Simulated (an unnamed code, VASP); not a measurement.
Si in VASP and in the unnamed code

```
Si
1.0
     0.10610    2.71933    2.71933
     2.71933    0.10610    2.71933
     2.71933    2.71933    0.10610
Si
2
Direct
  0.00269 0.00269 0.00269
  0.24731 0.24731 0.24731
```

Change from the starting cell: epitaxial_111 strain -4.0%.

Alike in both runs: task single point; functional HSE06; k mesh 6 × 6 × 6; occupations fermi-dirac, width 0.02 eV; no spin polarisation.

|  | VASP | unnamed code |
| --- | --- | --- |
| version | VASP 6.6.1 | unnamed code |
| potentials or method | VASP PAW PBE potentials, release 64 (Si) | plane waves, PAW |
| plane-wave cutoff (eV) | 520 | 420 |
| valence electrons in the cell | 8 | 8 |

VASP gave:

```
pressure (GPa)                                                : 6.4
traceless stress, the component that is largest in VASP (GPa) : -3.48
rms of the force components (eV/Å)                            : 0.010
```

**Question.** What did the unnamed code give for the same quantities?

**Answer.** Pressure (GPa): 6.8; traceless stress, the component that is largest in VASP (GPa): -3.45; rms of the force components (eV/Å): 0.005.

Atom by atom the forces differ by 0.005 eV/Å (rms over components). The functional is the same, so the differences come from potentials, cutoffs and numerics. The unnamed code's warnings: stress exchange threshold loose, stress scf threshold loose.

Run times:

- unnamed code: 27 s of wall time on 4 threads of an Intel Xeon at 2.7 GHz, started by `dft run input.yaml --threads 4 --pin off --max-ram 4608MiB --backend cpu --events-out ev --progress --plain --runs-dir out`.

Each time is that of a single run on a shared host, so it is rough. A time includes anything else that the run computed. The unnamed code was a development build. These times show the scale of the cost.
